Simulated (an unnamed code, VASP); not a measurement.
## One calculation of SiO2, two programs

File INCAR:

```
PREC     = Accurate       # precision mode
ENCUT    = 520            # plane-wave cutoff, eV
EDIFF    = 1E-6           # SCF threshold, eV
ISMEAR   = 0              # smearing method
SIGMA    = 0.05           # smearing width, eV
LREAL    = False          # projectors in reciprocal space
LASPH    = True           # aspherical terms in the spheres
NELM     = 100            # most SCF steps
ALGO     = Normal         # electronic algorithm
ISIF     = 2              # what is computed and relaxed
LWAVE    = False          # write WAVECAR
LCHARG   = False          # write CHGCAR
GGA      = CA             # functional
NBANDS   = 25             # bands
```

Contents of KPOINTS:

```
regular mesh
0
Gamma
  6 6 8
```

POSCAR

```
SiO2
1.0
    4.1551517022      0.0000000000      0.0000000000
    0.0000000000      4.1551517022      0.0000000000
    0.0000000000      0.0000000000      2.5974000000
Si O
2 4
Direct
    0.5000000000      0.5000000000      0.5000000000
    0.0000000000      0.0000000000      0.0000000000
    0.6944252994      0.6944252994      0.0000000000
    0.1944252994      0.8055747006      0.5000000000
    0.3055747006      0.3055747006      0.0000000000
    0.8055747006      0.1944252994      0.5000000000
```

Input for the unnamed code:

```yaml
crystal:
  lattice:
    - [4.1551517022, 0.0, 0.0]
    - [0.0, 4.1551517022, 0.0]
    - [0.0, 0.0, 2.5974]
  atoms:
    - { symbol: Si, position: [0.5, 0.5, 0.5] }
    - { symbol: Si, position: [0.0, 0.0, 0.0] }
    - { symbol: O, position: [0.6944252994, 0.6944252994, 0.0] }
    - { symbol: O, position: [0.1944252994, 0.8055747006, 0.5] }
    - { symbol: O, position: [0.3055747006, 0.3055747006, 0.0] }
    - { symbol: O, position: [0.8055747006, 0.1944252994, 0.5] }
basis:
  ecutwfc: 520.0
kpoints:
  mp_grid: { grid: [6, 6, 8] }
hamiltonian:
  xc: lda
  pseudopotentials: { kind: paw, paw: { folder: soft_1 } }
scf:
  occupations: { method: gaussian, width: 0.05 }
output:
  forces: true
  stress: true
  eigenvalues: true
```

Alike in both runs: task single point; functional LDA; k mesh 6 × 6 × 8; occupations gaussian, width 0.05 eV; no spin polarisation.

|  | VASP | unnamed code |
| --- | --- | --- |
| version | VASP 6.6.1 | unnamed code |
| potentials or method | VASP PAW LDA potentials, release 64 (Si, O), cutoff 520 eV | scalar-relativistic, plane waves, PAW |
| valence electrons in the cell | 32 | 32 |

VASP gave:

| Quantity | Value |
| --- | --- |
| gap on the k mesh at the Fermi level (eV) | 6.35 |
| least direct gap on the mesh (eV) | 6.35 |
| pressure (GPa) | 11.1 |
| traceless stress, the component that is largest in VASP (GPa) | 10.47 |
| rms of the force components (eV/Å) | 0.046 |

Which values does the unnamed code return?

gap on the k mesh at the Fermi level (eV): 6.35; least direct gap on the mesh (eV): 6.35; pressure (GPa): 9.9; traceless stress, the component that is largest in VASP (GPa): 9.66; rms of the force components (eV/Å): 0.024.

LDA's correlation is that of Perdew and Zunger in VASP and of Perdew and Wang (1992) in the unnamed code. Atom by atom the forces differ by 0.022 eV/Å (rms over components).

How long it took:

|  | unnamed code | VASP |
| --- | --- | --- |
| wall time | 3.8 s | not given |
| run on | 2 threads | 1 core |
| processor | Arm Neoverse N1 | AMD EPYC 7R13 |
| launch command | `dft run input.yaml --threads 2 --pin off --max-ram 4096MiB --backend cpu --events-out ev --progress --plain --runs-dir out` | `mpirun -np 1 vasp_std > vasp.out` |

Each run was timed once on a host shared with other jobs, which can slow it. A time includes anything else that the run computed. The unnamed code was a development build. These times show the scale of the cost.
